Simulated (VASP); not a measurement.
# Na (Cmmm) in VASP: relaxation of cell and atoms with PBEsol

Aim: the relaxation of cell and atoms of Na with PBEsol.

Program: VASP 6.6.1. These are calculated values, not measurements. Logs are shortened: lines on timing, memory, paths and dates and some standing lists are left out, and cuts for length are marked.

## 1. The cell of the first run

The typed cell holds 5 atoms: a = 4.862 Å, b = 4.862 Å, c = 8.732 Å, α = 90.00°, β = 90.00°, γ = 89.99°.

## 2. Relaxation of cell and atoms, PBEsol

Contents of INCAR:

```
PREC = Accurate ; ENCUT = 600
EDIFF = 1E-7 ; ISMEAR = 0
SIGMA = 0.1 ; LREAL = False
LASPH = True ; NELM = 80
ALGO = Fast ; ISIF = 3
LWAVE = False ; LCHARG = False
GGA = PS ; IBRION = 2
NSW = 80 ; EDIFFG = -0.01
```

Contents of KPOINTS:

```
Automatic mesh
0
Gamma
  8 8 4
```

Contents of POSCAR:

```
Na
1.0
    3.4382018081     -3.4377506215      0.0000000000
    3.4382018081      3.4377506215      0.0000000000
    0.0000000000      0.0000000000      8.7317202043
Na
5
Direct
    0.5000000000      0.0000000000      0.3060835205
    0.0000000000      0.5000000000      0.6939164795
    0.0000000000      0.5000000000      0.3060835205
    0.5000000000      0.0000000000      0.6939164795
    0.0000000000      0.0000000000      0.0000000000
```

Potentials or basis: VASP PAW PBE potentials, release 64 (Na_pv).

On the command line:

```bash
$ cat potpaw_PBE.64/Na_pv/POTCAR > POTCAR
$ mpirun -np 1 vasp_std > vasp.out
```

OUTCAR:

```text
PREC = Accurate
   ENCUT = 600
   EDIFF = 1E-7
   ISMEAR = 0
   LREAL = False
   LASPH = True
   NELM = 80
   ISIF = 3
   GGA = PS
   IBRION = 2
   NSW = 80
   EDIFFG = -0.01

 ion  position               nearest neighbor table
   1  0.500  0.000  0.306-
   2  0.000  0.500  0.694-
   3  0.000  0.500  0.306-
   4  0.500  0.000  0.694-
   5  0.000  0.000  0.000-

  LATTYP: Found a base centered orthorhombic cell.
 ALAT       =     6.8755012430
 B/A-ratio  =     1.0001312447
 C/A-ratio  =     1.2699758019

  Lattice vectors:

 A1 = (  -3.4382018081,  -3.4377506215,   0.0000000000)
 A2 = (   3.4382018081,  -3.4377506215,   0.0000000000)
 A3 = (   0.0000000000,   0.0000000000,   8.7317202043)

Analysis of symmetry for initial positions (statically):
=====================================================================
 Subroutine PRICEL returns:
 Original cell was already a primitive cell.

 Routine SETGRP: Setting up the symmetry group for a
 base centered orthorhombic supercell.

 Subroutine GETGRP returns: Found  8 space group operations
 (whereof  8 operations were pure point group operations)
 out of a pool of  8 trial point group operations.

The static configuration has the point symmetry D_2h.

Analysis of symmetry for dynamics (positions and initial velocities):
=====================================================================
 Subroutine PRICEL returns:
 Original cell was already a primitive cell.

 Routine SETGRP: Setting up the symmetry group for a
 base centered orthorhombic supercell.

 Subroutine GETGRP returns: Found  8 space group operations
 (whereof  8 operations were pure point group operations)
 out of a pool of  8 trial point group operations.

The dynamic configuration has the point symmetry D_2h.

 Subroutine INISYM returns: Found  8 space group operations
 (whereof  8 operations are pure point group operations),
 and found     1 'primitive' translations

----------------------------------------------------------------------------------------

                                     Primitive cell

  volume of cell :     206.4123

  direct lattice vectors                    reciprocal lattice vectors
     3.438201808 -3.437750622  0.000000000     0.145424855 -0.145443941  0.000000000
     3.438201808  3.437750622  0.000000000     0.145424855  0.145443941  0.000000000
     0.000000000  0.000000000  8.731720204     0.000000000  0.000000000  0.114524971

  length of vectors
     4.862032601  4.862032601  8.731720204     0.205675299  0.205675299  0.114524971

  position of ions in fractional coordinates (direct lattice)
     0.500000000  1.000000000  0.306083521
     1.000000000  0.500000000  0.693916479
     1.000000000  0.500000000  0.306083521
     0.500000000  1.000000000  0.693916479
     0.000000000  0.000000000  0.000000000

  ion indices of the primitive-cell ions
   primitive index   ion index
                 1           1
                 2           2
                 3           3
                 4           4
                 5           5

----------------------------------------------------------------------------------------

 KPOINTS: Automatic mesh

Automatic generation of k-mesh.
 Grid dimensions read from file:
 generate k-points for:    8    8    4

 Generating k-lattice:

  Cartesian coordinates                     Fractional coordinates (reciprocal lattice)
     0.018178107 -0.018180493  0.000000000     0.125000000 -0.000000000  0.000000000
     0.018178107  0.018180493  0.000000000    -0.000000000  0.125000000  0.000000000
     0.000000000  0.000000000  0.028631243     0.000000000  0.000000000  0.250000000

  Length of vectors
     0.025709412  0.025709412  0.028631243

  Shift w.r.t. Gamma in fractional coordinates (k-lattice)
     0.000000000  0.000000000  0.000000000

 Subroutine IBZKPT returns following result:
 ===========================================

 Found     63 irreducible k-points:

 Following reciprocal coordinates:
            Coordinates               Weight
  0.000000  0.000000  0.000000      1.000000
  0.125000  0.000000  0.000000      4.000000
  0.250000  0.000000  0.000000      4.000000
  0.375000  0.000000  0.000000      4.000000
  0.500000  0.000000  0.000000      2.000000
  0.125000  0.125000  0.000000      2.000000
[... 16 lines left out ...]
  0.125000  0.000000  0.250000      8.000000
  0.250000  0.000000  0.250000      8.000000
 [... further k-points ...]
   k-points           NKPTS =     63   k-points in BZ     NKDIM =     63   number of bands    NBANDS=     21
   number of dos      NEDOS =    301   number of ions     NIONS =      5
   total plane-waves  NPLWV = 112000
   dimension x,y,z NGX =    40 NGY =   40 NGZ =   70
   dimension x,y,z NGXF=    80 NGYF=   80 NGZF=  140
   ions per type =               5
   NGX,Y,Z   is equivalent  to a cutoff of  13.68, 13.68, 13.33 a.u.
   NGXF,Y,Z  is equivalent  to a cutoff of  27.35, 27.35, 26.66 a.u.
 SYSTEM =  unknown system
   PREC   = accura    normal or accurate (medium, high low for compatibility)
   ISTART =      0    job   : 0-new  1-cont  2-samecut
   ICHARG =      2    charge: 1-file 2-atom 10-const
   ISPIN  =      1    spin polarized calculation?
   LNONCOLLINEAR =      F non collinear calculations
   LSORBIT =      F    spin-orbit coupling
   LASPH  =      T    aspherical Exc in radial PAW
   ENCUT  =  600.0 eV  44.10 Ry    6.64 a.u.   9.71  9.71 17.44*2*pi/ulx,y,z
   NELM   =     80;   NELMIN=  2; NELMDL= -5     # of ELM steps
   EDIFF  = 0.1E-06   stopping-criterion for ELM
   LREAL  =      F    real-space projection
   EDIFFG = -.1E-01   stopping-criterion for IOM
   NSW    =     80    number of steps for IOM
   IBRION =      2    ionic relax: 0-MD 1-quasi-New 2-CG
   NFREE  =      1    steps in history (QN), initial steepest desc. (CG)
   ISIF   =      3    stress and relaxation
   ISYM   =      2    0-nonsym 1-usesym 2-fastsym
   POTIM  = 0.5000    time-step for ionic-motion
   TEBEG  =    0.0;   TEEND  =   0.0 temperature during run
   PSTRESS=    0.0 pullay stress
   NELECT =      35.0000    total number of electrons
   NUPDOWN=      -1.0000    fix difference up-down
   EMIN   =  10.00;   EMAX   =-10.00  energy-range for DOS
   EFERMI =   0.00;   METHOD = LEGACY
   ISMEAR =     0;   SIGMA  =   0.10  broadening in eV -4-tet -1-fermi 0-gaus
   EFERMI_NEDOS =   21; number of points for ismear=-14 and -15
   IALGO  =     68    algorithm
   IMIX   =      4    mixing-type and parameters
     AMIX     =   0.40;   BMIX     =  1.00
     AMIX_MAG =   1.60;   BMIX_MAG =  1.00
  volume/ion in A,a.u.               =      41.28       278.59
  Fermi-wavevector in a.u.,A,eV,Ry     =   0.906120  1.712318 11.171108  0.821053
  Thomas-Fermi vector in A             =   2.029770
   LORBIT       =      0    0 simple, 1 ext, 2 COOP (PROOUT), +10 PAW based schemes
   GGA     = PS    functional components
   LHFCALC =     F    Hartree Fock is set to
   AEXX    =    0.0000 exact exchange contribution
   IVDW    =     0    specifies the selected vdW correction
   LEPSILON=     F    determine dielectric tensor
   LRPA    =     F    only Hartree local field effects (RPA)
 conjugate gradient relaxation of ions
 non-spin polarized calculation
 RMM-DIIS sequential band-by-band and
 Gauss-broadening in eV      SIGMA  =   0.10
  energy-cutoff  :      600.00
  volume of cell :      206.41
 maximum number of plane-waves:      6948
   NGX = 19   NGY = 19   NGZ = 35

--------------------------------------- Ionic step        1  -------------------------------------------

 number of electron      35.0000044 magnetization

 Free energy of the ion-electron system (eV)
  ---------------------------------------------------
  ext. energy  EPLUGINS =         0.00000000
  ---------------------------------------------------
  free energy    TOTEN  =        -6.36763123 eV

  energy without entropy =       -6.35574079  energy(sigma->0) =       -6.36168601

------------------------ aborting loop because EDIFF is reached ----------------------------------------

  FORCE on cell =-STRESS in cart. coord.  units (eV):
  Direction    XX          YY          ZZ          XY          YZ          ZX
  --------------------------------------------------------------------------------------
  -------------------------------------------------------------------------------------
  Total       -0.0466111     -0.0441208     -0.0866033      0.0000000      0.0000000      0.0000000
  in kB       -0.3617967     -0.3424669     -0.6722172      0.0000000      0.0000000      0.0000000
  external PRESSURE =      -0.4588269 kB  Pullay stress =       0.0000000 kB
[... 63 lines left out ...]
  energy  without entropy=       -6.3558284862  energy(sigma->0) =       -6.36174583

--------------------------------------- Ionic step        3  -------------------------------------------

 number of electron      35.0000044 magnetization

 Free energy of the ion-electron system (eV)
  ---------------------------------------------------
  ext. energy  EPLUGINS =         0.00000000
  ---------------------------------------------------
  free energy    TOTEN  =        -6.36765514 eV

  energy without entropy =       -6.35580237  energy(sigma->0) =       -6.36172875

 E-fermi :  -0.0069     XC(G=0):  -6.1949

 val. band max:       -0.0289415546   @ k =   0.3750   0.2500   0.2500
 cond. band min:       0.0335098877   @ k =   0.3750   0.0000   0.0000
 fundamental gap:      0.0624514423
 Fermi energy:        -0.0068862498

 k-point     1 :       0.0000    0.0000    0.0000
  band No.  band energies     occupation
      1     -24.9867      2.00000
      2     -24.9852      2.00000
      3     -24.9851      2.00000
      4     -24.9803      2.00000
      5     -24.9803      2.00000
      6     -24.9767      2.00000
[... 550 lines left out ...]
      5     -24.9763      2.00000
      6     -24.9757      2.00000
[... 13 lines left out ...]
     20       1.6092      0.00000
     21       3.2763      0.00000

 [... further k-points ...]

------------------------ aborting loop because EDIFF is reached ----------------------------------------

  FORCE on cell =-STRESS in cart. coord.  units (eV):
  Direction    XX          YY          ZZ          XY          YZ          ZX
  --------------------------------------------------------------------------------------
  -------------------------------------------------------------------------------------
  Total        0.0054730      0.0076716     -0.0306959      0.0000000      0.0000000      0.0000000
  in kB        0.0425304      0.0596158     -0.2385366      0.0000000      0.0000000      0.0000000
  external PRESSURE =      -0.0454635 kB  Pullay stress =       0.0000000 kB
[... 20 lines left out ...]
  FREE ENERGIE OF THE ION-ELECTRON SYSTEM (eV)
  ---------------------------------------------------
  free  energy   TOTEN  =        -6.3676551361 eV

  energy  without entropy=       -6.3558023723  energy(sigma->0) =       -6.36172875

 reached required accuracy - stopping structural energy minimisation
```

Run time: 17 min. Hardware: 1 thread of Intel Xeon 8259CL, shared host; peak memory 0.48 GiB.

What came out:

```yaml
Free_energy: -6.3677 eV
Relaxed_volume: 41.23 Å³/atom
Relaxed_cell: a = 4.861 Å, b = 4.861 Å, c = 8.727 Å, α = 90.00°, β = 90.00°, γ = 89.99°
Space_group_after_relaxing_to_0.1_Å: P4/mmm (No. 123)
Energy_gained_by_relaxing: 0.0 meV/atom
Ionic_steps: 3
Pressure_after_relaxing: 0.0 GPa
Largest_force_after_relaxing: 0.009 eV/Å
Band_gap_on_the_k_mesh: zero (an odd number of electrons rules out a gap without spin polarisation)
```

Forces on the atoms (eV/Å):
```
Na   0.000  0.000  0.009
Na   0.000  0.000 -0.009
Na   0.000  0.000  0.009
Na   0.000  0.000 -0.009
Na   0.000  0.000  0.000
```

Final structure:
```
Na
1.0
     3.43716   -3.43677    0.00000
     3.43716    3.43677    0.00000
     0.00000    0.00000    8.72682
Na
5
Direct
  0.50000 0.00000 0.30611
  0.00000 0.50000 0.69389
  0.00000 0.50000 0.30611
  0.50000 0.00000 0.69389
  0.00000 0.00000 0.00000
```

Levels at points of the mesh, in eV from the Fermi level:
```csv
k point,band 14,band 15,band 16,band 17,band 18,band 19,band 20,band 21
"(0.00, 0.00, 0.00)",-24.94,-24.94,-3.05,-1.22,-0.85,2.95,2.95,3.22
"(0.50, 0.00, 0.00)",-24.95,-24.94,-1.56,-1.31,0.19,0.55,0.62,0.79
"(0.50, 0.50, 0.00)",-24.93,-24.93,-0.15,0.22,0.22,0.28,1.32,1.96
"(0.00, 0.00, 0.50)",-24.93,-24.93,-2.65,-2.44,1.14,1.67,3.28,3.28
"(0.50, 0.00, 0.50)",-24.94,-24.94,-1.10,-1.03,-0.98,-0.62,2.43,2.80
"(0.50, 0.50, 0.50)",-24.93,-24.93,0.27,0.35,0.52,0.67,0.68,0.76
```

Caveat: the PAW data sets were made with another functional, which shifts forces and pressure a little.

The gap in the log of VASP goes by the Fermi energy; the results here count the filled bands.